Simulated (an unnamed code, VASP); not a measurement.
# Zr2HS4: VASP beside the unnamed code

INCAR

```
SYSTEM = Zr2HS4
ALGO     = Normal         ! electronic algorithm
DIPOL    = 0.5 0.5 0.285
EDIFF    = 1E-6           ! SCF threshold, eV
ENCUT    = 400            ! plane-wave cutoff, eV
GGA      = PE             ! functional
GGA_COMPAT= .FALSE.      
IDIPOL   = 3            
ISIF     = 2              ! what is computed and relaxed
ISMEAR   = 0              ! smearing method
IVDW     = 12             ! dispersion correction
LASPH    = .TRUE.         ! aspherical terms in the spheres
LCHARG   = .TRUE.         ! write CHGCAR
LDIPOL   = .TRUE.       
LELF     = .TRUE.         ! ELF
LREAL    = .FALSE.        ! projectors in reciprocal space
LVACPOTAV= .TRUE.       
LVHAR    = .TRUE.       
LWAVE    = .FALSE.        ! write WAVECAR
NBANDS   = 62             ! bands
NELM     = 120            ! most SCF steps
NELMDL   = -8           
PREC     = Accurate       ! precision mode
SIGMA    = 0.05           ! smearing width, eV
```

KPOINTS

```
k-points
0
G
  6 6 1
  0 0 0
```

POSCAR

```
Zr2HS4
1.0
    7.2976778227      0.0000000000      0.0000000000
   -3.6488389114      6.3199743831      0.0000000000
    0.0000000000      0.0000000000     20.9171506047
S Zr H
8 4 2
Direct
    0.3333333333      0.1666666667      0.1912306354
    0.3333333333      0.6666666667      0.1912306354
    0.8333333333      0.1666666667      0.1912306354
    0.8333333333      0.6666666667      0.1912306354
    0.1666666667      0.3333333333      0.3306927762
    0.1666666667      0.8333333333      0.3306927762
    0.6666666667      0.3333333333      0.3306927762
    0.6666666667      0.8333333333      0.3306927762
    0.0000000000      0.0000000000      0.2609617058
    0.0000000000      0.5000000000      0.2609617058
    0.5000000000      0.0000000000      0.2609617058
    0.5000000000      0.5000000000      0.2609617058
    0.3076212038      0.6923787962      0.4286984769
    0.3590454629      0.6409545371      0.4286984769
```

Input for the unnamed code:

```yaml
crystal:
  lattice:
    - [7.2976778227, 0.0, 0.0]
    - [-3.6488389114, 6.3199743831, 0.0]
    - [0.0, 0.0, 20.9171506047]
  atoms:
    - { symbol: S, position: [0.3333333333, 0.1666666667, 0.1912306354] }
    - { symbol: S, position: [0.3333333333, 0.6666666667, 0.1912306354] }
    - { symbol: S, position: [0.8333333333, 0.1666666667, 0.1912306354] }
    - { symbol: S, position: [0.8333333333, 0.6666666667, 0.1912306354] }
    - { symbol: Zr, position: [0.0, 0.0, 0.2609617058] }
    - { symbol: Zr, position: [0.0, 0.5, 0.2609617058] }
    - { symbol: Zr, position: [0.5, 0.0, 0.2609617058] }
    - { symbol: Zr, position: [0.5, 0.5, 0.2609617058] }
    - { symbol: S, position: [0.1666666667, 0.3333333333, 0.3306927762] }
    - { symbol: S, position: [0.1666666667, 0.8333333333, 0.3306927762] }
    - { symbol: S, position: [0.6666666667, 0.3333333333, 0.3306927762] }
    - { symbol: S, position: [0.6666666667, 0.8333333333, 0.3306927762] }
    - { symbol: H, position: [0.3076212038, 0.6923787962, 0.4286984769] }
    - { symbol: H, position: [0.3590454629, 0.6409545371, 0.4286984769] }
basis:
  ecutwfc: 420
kpoints:
  mp_grid: { grid: [6, 6, 1] }
hamiltonian:
  xc: pbe
  pseudopotentials: { kind: paw, paw: { folder: soft_1 } }
  dispersion: d3bj
scf:
  occupations: { method: gaussian, width: 0.05 }
output:
  forces: true
  eigenvalues: true
efield:
  axis: 3
  dipole_correction: true
  ramp_width: 0.04
```

Alike in both runs: task single point; functional PBE; dispersion D3(BJ); k mesh 6 × 6 × 1; occupations gaussian, width 0.05 eV; no spin polarisation.

|  | VASP | unnamed code |
| --- | --- | --- |
| version | VASP 6.6.1 | unnamed code |
| potentials or method | VASP PAW PBE potentials, release 64 (S, Zr_sv, H) | scalar-relativistic, plane waves, PAW |
| plane-wave cutoff (eV) | 400 | 420 |
| valence electrons in the cell | 98 | 98 |

The unnamed code gave:

```
gap on the k mesh at the Fermi level (eV) : 1.10
least direct gap on the mesh (eV)         : 1.10
rms of the force components (eV/Å)        : 1.054
```

**Question.** Which values does VASP return?

**Answer.** gap on the k mesh at the Fermi level (eV): 1.10; least direct gap on the mesh (eV): 1.10; rms of the force components (eV/Å): 1.059.

Cost of the runs:

- unnamed code: 53 s of wall time on 2 threads of an Arm Neoverse V1, started by `dft run input.yaml --threads 2 --pin off --max-ram 6144MiB --backend cpu --events-out ev --progress --plain --runs-dir out`.

Each time is that of a single run on a host shared with other jobs, which can slow it. A time includes anything else that the run computed. The unnamed code was a development build.
